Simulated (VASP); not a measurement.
# WS2 in VASP: notebook

Runs on WS2. Level: PBEsol. Tasks: relaxation of cell and atoms, single point.

All numbers are computed with VASP 6.6.1; they aren't measurements. Logs are shortened: lines on timing, memory, paths and dates and some standing lists are left out, and cuts for length are marked.

## Step 1: The cell of the first run

The cell holds a slab with vacuum, 9 atoms: a = 3.183 Å, b = 3.183 Å, c = 28.532 Å, α = 90.00°, β = 90.00°, γ = 120.00°.

## Step 2: Relaxation of cell and atoms, PBEsol

Input file INCAR:

```
PREC     = Accurate       # precision mode
ENCUT    = 600            # plane-wave cutoff, eV
EDIFF    = 1E-7           # SCF threshold, eV
ISMEAR   = 0              # smearing method
SIGMA    = 0.02           # smearing width, eV
LREAL    = F              # projectors in reciprocal space
LASPH    = T              # aspherical terms in the spheres
NELM     = 100            # most SCF steps
ALGO     = Normal         # electronic algorithm
ISIF     = 3              # what is computed and relaxed
LWAVE    = F              # write WAVECAR
LCHARG   = F              # write CHGCAR
GGA      = PS             # functional
IBRION   = 2              # ionic algorithm
NSW      = 100            # ionic steps
EDIFFG   = -0.005         # ionic threshold
```

Input file KPOINTS:

```
Automatic mesh
0
Gamma
  12 12 1
```

Input file POSCAR:

```
WS2
1.0
    3.1829541699      0.0000000000      0.0000000000
   -1.5914770850      2.7565191702      0.0000000000
    0.0000000000      0.0000000000     28.5322178600
W S
3 6
Direct
    0.6666666700      0.3333333300      0.6592864300
    0.3333333300      0.6666666700      0.8855337800
    0.3333333300      0.6666666700      0.4343616800
    0.6666666700      0.3333333300      0.9401857300
    0.6666666700      0.3333333300      0.4890304200
    0.3333333300      0.6666666700      0.7139522100
    0.6666666700      0.3333333300      0.8308482800
    0.6666666700      0.3333333300      0.3797102500
    0.3333333300      0.6666666700      0.6046252100
```

Potentials or basis: VASP PAW PBE potentials, release 64 (W_sv, S).

Started as:

```bash
$ cat potpaw_PBE.64/W_sv/POTCAR potpaw_PBE.64/S/POTCAR > POTCAR
$ mpirun -np 1 vasp_std > vasp.out
```

OUTCAR:

```text
PREC = Accurate
   ENCUT = 600
   EDIFF = 1E-7
   ISMEAR = 0
   LREAL = F
   LASPH = T
   NELM = 100
   ISIF = 3
   GGA = PS
   IBRION = 2
   NSW = 100
   EDIFFG = -0.005

 ion  position               nearest neighbor table
   1  0.667  0.333  0.659-   9 2.41   9 2.41   9 2.41   6 2.41   6 2.41   6 2.41
   2  0.333  0.667  0.886-   4 2.41   4 2.41   4 2.41   7 2.41   7 2.41   7 2.41
   3  0.333  0.667  0.434-   8 2.41   8 2.41   8 2.41   5 2.41   5 2.41   5 2.41
   4  0.667  0.333  0.940-   2 2.41   2 2.41   2 2.41
   5  0.667  0.333  0.489-   3 2.41   3 2.41   3 2.41
   6  0.333  0.667  0.714-   1 2.41   1 2.41   1 2.41
   7  0.667  0.333  0.831-   2 2.41   2 2.41   2 2.41
   8  0.667  0.333  0.380-   3 2.41   3 2.41   3 2.41
   9  0.333  0.667  0.605-   1 2.41   1 2.41   1 2.41

  LATTYP: Found a hexagonal cell.
 ALAT       =     3.1829541699
 C/A-ratio  =     8.9640680754

  Lattice vectors:

 A1 = (   3.1829541699,   0.0000000000,   0.0000000000)
 A2 = (  -1.5914770850,   2.7565191702,   0.0000000000)
 A3 = (   0.0000000000,   0.0000000000,  28.5322178600)

Analysis of symmetry for initial positions (statically):
=====================================================================
 Subroutine PRICEL returns:
 Original cell was already a primitive cell.

 Routine SETGRP: Setting up the symmetry group for a
 hexagonal supercell.

 Subroutine GETGRP returns: Found  6 space group operations
 (whereof  6 operations were pure point group operations)
 out of a pool of 24 trial point group operations.

The static configuration has the point symmetry C_3v.

Analysis of symmetry for dynamics (positions and initial velocities):
=====================================================================
 Subroutine PRICEL returns:
 Original cell was already a primitive cell.

 Routine SETGRP: Setting up the symmetry group for a
 hexagonal supercell.

 Subroutine GETGRP returns: Found  6 space group operations
 (whereof  6 operations were pure point group operations)
 out of a pool of 24 trial point group operations.

The dynamic configuration has the point symmetry C_3v.

 Subroutine INISYM returns: Found  6 space group operations
 (whereof  6 operations are pure point group operations),
 and found     1 'primitive' translations

----------------------------------------------------------------------------------------

                                     Primitive cell

  volume of cell :     250.3381

  direct lattice vectors                    reciprocal lattice vectors
     3.182954170  0.000000000  0.000000000     0.314173547  0.181388182  0.000000000
    -1.591477085  2.756519170  0.000000000     0.000000000  0.362776363  0.000000000
     0.000000000  0.000000000 28.532217860     0.000000000  0.000000000  0.035048099

  length of vectors
     3.182954170  3.182954170 28.532217860     0.362776363  0.362776363  0.035048099

  position of ions in fractional coordinates (direct lattice)
     0.666666670  0.333333330  0.659286430
     0.333333330  0.666666670  0.885533780
     0.333333330  0.666666670  0.434361680
     0.666666670  0.333333330  0.940185730
     0.666666670  0.333333330  0.489030420
     0.333333330  0.666666670  0.713952210
     0.666666670  0.333333330  0.830848280
     0.666666670  0.333333330  0.379710250
     0.333333330  0.666666670  0.604625210

  ion indices of the primitive-cell ions
   primitive index   ion index
                 1           1
                 2           2
                 3           3
                 4           4
                 5           5
                 6           6
                 7           7
                 8           8
                 9           9

----------------------------------------------------------------------------------------

 KPOINTS: Automatic mesh

Automatic generation of k-mesh.
 Grid dimensions read from file:
 generate k-points for:   12   12    1

 Generating k-lattice:

  Cartesian coordinates                     Fractional coordinates (reciprocal lattice)
     0.026181129  0.015115682  0.000000000     0.083333333  0.000000000  0.000000000
     0.000000000  0.030231364  0.000000000     0.000000000  0.083333333  0.000000000
     0.000000000  0.000000000  0.035048099     0.000000000  0.000000000  1.000000000

  Length of vectors
     0.030231364  0.030231364  0.035048099

  Shift w.r.t. Gamma in fractional coordinates (k-lattice)
     0.000000000  0.000000000  0.000000000

 Subroutine IBZKPT returns following result:
 ===========================================

 Found     19 irreducible k-points:

 Following reciprocal coordinates:
            Coordinates               Weight
  0.000000  0.000000  0.000000      1.000000
  0.083333  0.000000  0.000000      6.000000
  0.166667  0.000000  0.000000      6.000000
  0.250000  0.000000  0.000000      6.000000
  0.333333  0.000000  0.000000      6.000000
  0.416667  0.000000  0.000000      6.000000
[... 11 lines left out ...]
  0.333333  0.250000  0.000000     12.000000
  0.333333  0.333333  0.000000      2.000000
   k-points           NKPTS =     19   k-points in BZ     NKDIM =     19   number of bands    NBANDS=     46
   number of dos      NEDOS =    301   number of ions     NIONS =      9
   total plane-waves  NPLWV = 188160
   dimension x,y,z NGX =    28 NGY =   28 NGZ =  240
   dimension x,y,z NGXF=    56 NGYF=   56 NGZF=  480
   ions per type =               3   6
   NGX,Y,Z   is equivalent  to a cutoff of  14.62, 14.62, 13.98 a.u.
   NGXF,Y,Z  is equivalent  to a cutoff of  29.25, 29.25, 27.97 a.u.
 SYSTEM =  unknown system
   PREC   = accura    normal or accurate (medium, high low for compatibility)
   ISTART =      0    job   : 0-new  1-cont  2-samecut
   ICHARG =      2    charge: 1-file 2-atom 10-const
   ISPIN  =      1    spin polarized calculation?
   LNONCOLLINEAR =      F non collinear calculations
   LSORBIT =      F    spin-orbit coupling
   LASPH  =      T    aspherical Exc in radial PAW
   ENCUT  =  600.0 eV  44.10 Ry    6.64 a.u.   6.36  6.36 56.99*2*pi/ulx,y,z
   NELM   =    100;   NELMIN=  2; NELMDL= -5     # of ELM steps
   EDIFF  = 0.1E-06   stopping-criterion for ELM
   LREAL  =      F    real-space projection
   EDIFFG = -.5E-02   stopping-criterion for IOM
   NSW    =    100    number of steps for IOM
   IBRION =      2    ionic relax: 0-MD 1-quasi-New 2-CG
   NFREE  =      1    steps in history (QN), initial steepest desc. (CG)
   ISIF   =      3    stress and relaxation
   ISYM   =      2    0-nonsym 1-usesym 2-fastsym
   POTIM  = 0.5000    time-step for ionic-motion
   TEBEG  =    0.0;   TEEND  =   0.0 temperature during run
   PSTRESS=    0.0 pullay stress
   NELECT =      78.0000    total number of electrons
   NUPDOWN=      -1.0000    fix difference up-down
   EMIN   =  10.00;   EMAX   =-10.00  energy-range for DOS
   EFERMI =   0.00;   METHOD = LEGACY
   ISMEAR =     0;   SIGMA  =   0.02  broadening in eV -4-tet -1-fermi 0-gaus
   EFERMI_NEDOS =   21; number of points for ismear=-14 and -15
   IALGO  =     38    algorithm
   IMIX   =      4    mixing-type and parameters
     AMIX     =   0.40;   BMIX     =  1.00
     AMIX_MAG =   1.60;   BMIX_MAG =  1.00
  volume/ion in A,a.u.               =      27.82       187.71
  Fermi-wavevector in a.u.,A,eV,Ry     =   1.109849  2.097311 16.759190  1.231766
  Thomas-Fermi vector in A             =   2.246394
   LORBIT       =      0    0 simple, 1 ext, 2 COOP (PROOUT), +10 PAW based schemes
   GGA     = PS    functional components
   LHFCALC =     F    Hartree Fock is set to
   AEXX    =    0.0000 exact exchange contribution
   IVDW    =     0    specifies the selected vdW correction
   LEPSILON=     F    determine dielectric tensor
   LRPA    =     F    only Hartree local field effects (RPA)
 conjugate gradient relaxation of ions
 non-spin polarized calculation
 Gauss-broadening in eV      SIGMA  =   0.02
  energy-cutoff  :      600.00
  volume of cell :      250.34
 maximum number of plane-waves:      8395
 NGX is ok and might be reduce to    28
   NGX = 13   NGY = 13   NGZ =113

--------------------------------------- Ionic step        1  -------------------------------------------

 number of electron      77.9999999 magnetization

 Free energy of the ion-electron system (eV)
  ---------------------------------------------------
  ext. energy  EPLUGINS =         0.00000000
  ---------------------------------------------------
  free energy    TOTEN  =       -75.76367637 eV

  energy without entropy =      -75.76367637  energy(sigma->0) =      -75.76367637

------------------------ aborting loop because EDIFF is reached ----------------------------------------

  FORCE on cell =-STRESS in cart. coord.  units (eV):
  Direction    XX          YY          ZZ          XY          YZ          ZX
  --------------------------------------------------------------------------------------
  -------------------------------------------------------------------------------------
  Total       -3.6766393     -3.6766393     -1.0286105      0.0000000      0.0000000     -0.0000000
  in kB      -23.5306905    -23.5306905     -6.5831629      0.0000000      0.0000000     -0.0000000
  external PRESSURE =     -17.8815146 kB  Pullay stress =       0.0000000 kB
[... 110 lines left out ...]
  FREE ENERGIE OF THE ION-ELECTRON SYSTEM (eV)
  ---------------------------------------------------
  free  energy   TOTEN  =       -75.7947134844 eV

  energy  without entropy=      -75.7947134844  energy(sigma->0) =      -75.79471348

[... ionic steps 4 to 22 ...]

--------------------------------------- Ionic step       23  -------------------------------------------

 number of electron      77.9999997 magnetization

------------------------ aborting loop because EDIFF is reached ----------------------------------------

  FORCE on cell =-STRESS in cart. coord.  units (eV):
  Direction    XX          YY          ZZ          XY          YZ          ZX
  --------------------------------------------------------------------------------------
  -------------------------------------------------------------------------------------
  Total        0.0063660      0.0063660      0.0163862     -0.0000000      0.0000000     -0.0000000
  in kB        0.0422685      0.0422685      0.1088000     -0.0000000      0.0000000     -0.0000000
  external PRESSURE =       0.0644457 kB  Pullay stress =       0.0000000 kB
[... 71 lines left out ...]
  energy  without entropy=      -75.8050583058  energy(sigma->0) =      -75.80505831

--------------------------------------- Ionic step       25  -------------------------------------------

 number of electron      77.9999997 magnetization

 Free energy of the ion-electron system (eV)
  ---------------------------------------------------
  ext. energy  EPLUGINS =         0.00000000
  ---------------------------------------------------
  free energy    TOTEN  =       -75.80506047 eV

  energy without entropy =      -75.80506047  energy(sigma->0) =      -75.80506047

 E-fermi :   3.1290     XC(G=0):  -7.6920

 val. band max:        2.9249119577   @ k =   0.0000   0.0000   0.0000
 cond. band min:       4.2585650868   @ k =   0.1667   0.1667   0.0000
 fundamental gap:      1.3336531291
 Fermi energy:         3.1290213524

 k-point     1 :       0.0000    0.0000    0.0000
  band No.  band energies     occupation
      1     -71.3876      2.00000
      2     -71.3860      2.00000
      3     -71.3859      2.00000
      4     -35.6644      2.00000
      5     -35.6629      2.00000
      6     -35.6627      2.00000
[... 956 lines left out ...]
  FREE ENERGIE OF THE ION-ELECTRON SYSTEM (eV)
  ---------------------------------------------------
  free  energy   TOTEN  =       -75.8050604671 eV

  energy  without entropy=      -75.8050604671  energy(sigma->0) =      -75.80506047

 reached required accuracy - stopping structural energy minimisation
```

It took 77 min on 1 thread of Intel Xeon 6975P-C (Granite Rapids), shared host; peak memory 0.62 GiB.

What came out:

- Free energy: -75.8051 eV
- Relaxed cell: a = 3.147 Å, b = 3.147 Å, c = 28.135 Å, α = 90.00°, β = 90.00°, γ = 120.00°
- Space group after relaxing (to 0.1 Å): P-6m2 (No. 187)
- Energy gained by relaxing: 4.6 meV/atom
- Ionic steps: 25
- Band gap on the k mesh: 1.33 eV (least direct gap 1.89 eV)

Forces in eV/Å, atoms in the order of the input:
```
W    0.000  0.000  0.002
W    0.000  0.000  0.000
W    0.000  0.000 -0.002
S    0.000  0.000  0.001
S    0.000  0.000 -0.001
S    0.000  0.000  0.001
S    0.000  0.000  0.000
S    0.000  0.000 -0.002
S    0.000  0.000  0.002
```

Step by step:
| step | energy change (eV) | largest force (eV/Å) | pressure (GPa) | volume (Å³) |
| --- | --- | --- | --- | --- |
| 1 | 0.0000 | 0.1010 | -1.79 | 250.34 |
| 2 | 0.0421 | 0.6734 | 3.55 | 239.24 |
| 3 | -0.0310 | 0.2027 | 0.19 | 245.89 |
| 4 | -0.0381 | 0.0743 | -0.12 | 245.21 |
| 5 | -0.0397 | 0.0131 | -0.03 | 245.41 |
| 6 | -0.0397 | 0.0194 | 0.01 | 245.24 |
| 7 | -0.0398 | 0.0317 | 0.08 | 244.98 |
| 8 | -0.0398 | 0.0313 | 0.08 | 244.96 |
| 9 | -0.0398 | 0.0300 | 0.08 | 244.90 |
| 10 | -0.0399 | 0.0274 | 0.07 | 244.78 |
| 11 | -0.0401 | 0.0221 | 0.06 | 244.54 |
| 12 | -0.0403 | 0.0141 | 0.04 | 244.07 |
| 13 | -0.0405 | 0.0519 | 0.00 | 243.11 |
| 14 | -0.0406 | 0.0496 | 0.00 | 242.99 |
| 15 | -0.0408 | 0.0427 | 0.01 | 242.61 |
| 16 | -0.0412 | 0.0350 | 0.03 | 241.85 |
| 17 | -0.0411 | 0.0401 | 0.09 | 240.32 |
| 18 | -0.0413 | 0.0277 | 0.06 | 241.13 |
| 19 | -0.0413 | 0.0227 | 0.02 | 241.23 |
| 20 | -0.0414 | 0.0187 | -0.03 | 241.35 |
| 21 | -0.0414 | 0.0184 | -0.03 | 241.33 |
| 22 | -0.0414 | 0.0094 | 0.00 | 241.31 |
| 23 | -0.0414 | 0.0089 | 0.01 | 241.30 |
| 24 | -0.0414 | 0.0090 | 0.01 | 241.30 |
| 25 | -0.0414 | 0.0025 | 0.00 | 241.31 |

Final structure:
```xyz
9
Lattice="3.1470 0.0000 0.0000 -1.5735 2.7254 0.0000 0.0000 0.0000 28.1351" Properties=species:S:1:pos:R:3 pbc="T T T"
W     1.5735    0.9085   18.5518
W     0.0000    1.8169   24.9050
W     0.0000    1.8169   12.2277
S     1.5735    0.9085   26.4722
S     1.5735    0.9085   13.7960
S     0.0000    1.8169   20.1201
S     1.5735    0.9085   23.3366
S     1.5735    0.9085   10.6605
S     0.0000    1.8169   16.9836
```

Caveat: there is no dipole correction, which matters where the two faces differ; the relaxation moved the vacuum too, so the length across it says nothing of the material; the PAW data sets were made with another functional, which shifts forces and pressure a little; spin-orbit coupling is left out, which moves the levels of the heavy elements.

## Step 3: Single point, PBEsol

This run uses another cell than the first one, of 17.35 Å³/atom.

Input file INCAR:

```
PREC = Accurate
ENCUT = 520
EDIFF = 1E-7
ISMEAR = 0
SIGMA = 0.02
LREAL = F
LASPH = T
NELM = 60
ALGO = Normal
ISIF = 2
LWAVE = F
LCHARG = F
GGA = PS
NBANDS = 49
```

KPOINTS is that of step 2.

Input file POSCAR:

```
WS2
1.0
    3.1212670717      0.0000000000      0.0000000000
   -1.5606335359      2.7030965760      0.0000000000
    0.0000000000      0.0000000000     18.5047822431
W S
3 6
Direct
    0.6666666667      0.3333333333      0.6597260152
    0.3333333333      0.6666666667      0.9823969966
    0.3333333333      0.6666666667      0.3370549843
    0.6666666667      0.3333333333      1.0672312502
    0.6666666667      0.3333333333      0.4220045811
    0.3333333333      0.6666666667      0.7446538561
    0.6666666667      0.3333333333      0.8974474019
    0.6666666667      0.3333333333      0.2522207317
    0.3333333333      0.6666666667      0.5747981730
```

Potentials or basis: VASP PAW PBE potentials, release 64 (W_sv, S).

Started as:

```bash
$ cat potpaw_PBE.64/W_sv/POTCAR potpaw_PBE.64/S/POTCAR > POTCAR
$ mpirun -np 1 vasp_std > vasp.out
```

OUTCAR:

```text
PREC = Accurate
   ENCUT = 520
   EDIFF = 1E-7
   ISMEAR = 0
   LREAL = F
   LASPH = T
   NELM = 60
   ISIF = 2
   GGA = PS

 ion  position               nearest neighbor table
   1  0.667  0.333  0.660-   6 2.39   6 2.39   6 2.39   9 2.39   9 2.39   9 2.39
   2  0.333  0.667  0.982-   4 2.39   4 2.39   4 2.39   7 2.39   7 2.39   7 2.39
   3  0.333  0.667  0.337-   8 2.39   8 2.39   8 2.39   5 2.39   5 2.39   5 2.39
   4  0.667  0.333  0.067-   2 2.39   2 2.39   2 2.39
   5  0.667  0.333  0.422-   3 2.39   3 2.39   3 2.39
   6  0.333  0.667  0.745-   1 2.39   1 2.39   1 2.39
   7  0.667  0.333  0.897-   2 2.39   2 2.39   2 2.39
[... 1201 lines left out ...]
  external PRESSURE =      31.3205527 kB  Pullay stress =       0.0000000 kB

 VOLUME and BASIS-vectors are now :
 -----------------------------------------------------------------------------
  energy-cutoff  :      520.00
  volume of cell :      156.13
      direct lattice vectors                 reciprocal lattice vectors
     3.121267072  0.000000000  0.000000000     0.320382709  0.184973043  0.000000000
    -1.560633536  2.703096576  0.000000000     0.000000000  0.369946087  0.000000000
     0.000000000  0.000000000 18.504782243     0.000000000  0.000000000  0.054040085

 POSITION                                       TOTAL-FORCE (eV/Angst)
 -----------------------------------------------------------------------------------
      1.56063      0.90103     12.20809        -0.000000     -0.000000      0.000000
     -0.00000      1.80206     18.17904        -0.000000      0.000000      0.001032
     -0.00000      1.80206      6.23713         0.000000      0.000000     -0.001032
      1.56063      0.90103      1.24410         0.000000     -0.000000      0.024414
      1.56063      0.90103      7.80910        -0.000000     -0.000000      0.021441
     -0.00000      1.80206     13.77966        -0.000000     -0.000000      0.020532
      1.56063      0.90103     16.60707        -0.000000     -0.000000     -0.021441
      1.56063      0.90103      4.66729         0.000000     -0.000000     -0.024414
     -0.00000      1.80206     10.63652        -0.000000     -0.000000     -0.020532
 -----------------------------------------------------------------------------------
    total drift:                               -0.000000      0.000000     -0.001074

  FREE ENERGIE OF THE ION-ELECTRON SYSTEM (eV)
  ---------------------------------------------------
  free  energy   TOTEN  =       -75.7039092671 eV

  energy  without entropy=      -75.7039092671  energy(sigma->0) =      -75.70390927
```

Wall time 90 s (1 thread of Intel Xeon 6975P-C (Granite Rapids), shared host); peak memory 0.32 GiB.

Results:

| Quantity | Value |
| --- | --- |
| Free energy | -75.7039 eV |
| Pressure | 3.1 GPa |
| Largest force | 0.024 eV/Å |
| Band gap on the k mesh | 0.96 eV (least direct gap 1.98 eV) |

Forces on the atoms (eV/Å):
```
W    0.000  0.000  0.000
W    0.000  0.000  0.001
W    0.000  0.000 -0.001
S    0.000  0.000  0.024
S    0.000  0.000  0.021
S    0.000  0.000  0.021
S    0.000  0.000 -0.021
S    0.000  0.000 -0.024
S    0.000  0.000 -0.021
```

Caveat: the cell stands under pressure; the PAW data sets were made with another functional, which shifts forces and pressure a little; spin-orbit coupling is left out, which moves the levels of the heavy elements; this functional lacks dispersion, which binds layers or chains, so the pressure and a relaxed spacing across them are unreliable. A k mesh can miss the band edges.
